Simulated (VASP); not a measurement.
Set up this calculation in VASP 6.6.1, as the native input.

- Task: relaxation of cell and atoms
- Functional: PBE
- Potentials or basis: VASP PAW PBE potentials, release 64 (As)
- Cutoff: 600 eV
- k mesh: 16 × 16 × 14
- Occupations: gaussian, width 0.1 eV
- Spin: no spin polarisation
- Dipole correction: no
- Further INCAR settings: ALGO = Normal; EDIFF = 1e-06; IBRION = 2; EDIFFG = -0.01; NSW = 100; ISIF = 3

The structure of As lies in POSCAR:

```
As
1.0
    3.3429705425      0.0000000000      0.0000000000
    0.0000000000      3.3247693812      0.0000000000
    0.0000000000      0.0000000000      4.1251462760
As
2
Direct
    0.0000000000      0.0000000000      0.6453001924
    0.5000000000      0.5000000000      0.3546998076
```

The cell was generated, and may not be a known phase.

One way to write it, as run:

INCAR

```
SYSTEM = As
PREC = Accurate
ENCUT = 600
EDIFF = 1E-6
ISMEAR = 0
SIGMA = 0.1
LREAL = .False.
LASPH = .True.
NELM = 80
ALGO = Normal
ISIF = 3
LWAVE = .False.
LCHARG = .False.
GGA = PE
IBRION = 2
NSW = 100
EDIFFG = -0.01
```

KPOINTS

```
regular mesh
0
Gamma
  16 16 14
  0 0 0
```

Potentials or basis: VASP PAW PBE potentials, release 64 (As).

Run with:

```sh
$ cat potpaw_PBE.64/As/POTCAR > POTCAR
$ mpirun -np 1 vasp_std > vasp.out
```

Results of the run:

- Relaxed volume: 22.96 Å³/atom
- Relaxed cell: a = 3.326 Å, b = 3.332 Å, c = 4.143 Å, α = 90.00°, β = 90.00°, γ = 90.00°
- Space group after relaxing (to 0.1 Å): P4/nmm (No. 129)
- Energy gained by relaxing: 0.4 meV/atom
- Ionic steps: 5
- Pressure after relaxing: 0.0 GPa
- Largest force after relaxing: 0.009 eV/Å
- Band gap on the k mesh: zero (bands 5 and 6 overlap by 3.64 eV)

Caveat: this functional lacks dispersion, which binds layers or chains, so the pressure and a relaxed spacing across them are unreliable.

Wall time 5 min on 1 thread of Intel(R) Xeon(R) Platinum 8488C (Sapphire Rapids) (shared host), peak memory 0.43 GiB.
